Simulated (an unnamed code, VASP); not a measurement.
Nb: VASP beside the unnamed code

```
CELL_PARAMETERS angstrom
-1.66395 1.66395 1.66395
1.66395 -1.66395 1.66395
1.66395 1.66395 -1.66395
ATOMIC_POSITIONS crystal
Nb 0.00000 0.00000 0.00000
```

Alike in both runs: functional RPBE; k mesh 6 × 6 × 6; occupations fermi-dirac, width 0.05 eV; no spin polarisation.

|  | VASP | unnamed code |
| --- | --- | --- |
| version | VASP 6.6.1 | unnamed code |
| potentials or method | VASP PAW PBE potentials, release 64 (Nb_sv) | unnamed-code PAW |
| plane-wave cutoff (eV) | 500 | 420 |
| valence electrons in the cell | 13 | 13 |
| task | single point | projected density of states |

VASP gave:

- gap on the k mesh at the Fermi level (eV): none
- pressure (GPa): -2.8

Which values does the unnamed code return?

gap on the k mesh at the Fermi level (eV): none; pressure (GPa): -2.4.

VASP's potentials were made for PBE, not for RPBE. A gap of «none» marks a metal or a gap that the smearing closes.

The k mesh is coarse, so the values compare programs but aren't converged.

Run times:

- unnamed code: 0.56 s of wall time on 2 threads of an Arm Neoverse V1, started by `dft run input.yaml --threads 2 --pin off --max-ram 5632MiB --backend cpu --events-out ev --progress --plain --runs-dir out`.

Each run was timed once on a host shared with other jobs, which can slow it. A time includes anything else that the run computed. The unnamed code was a development build.
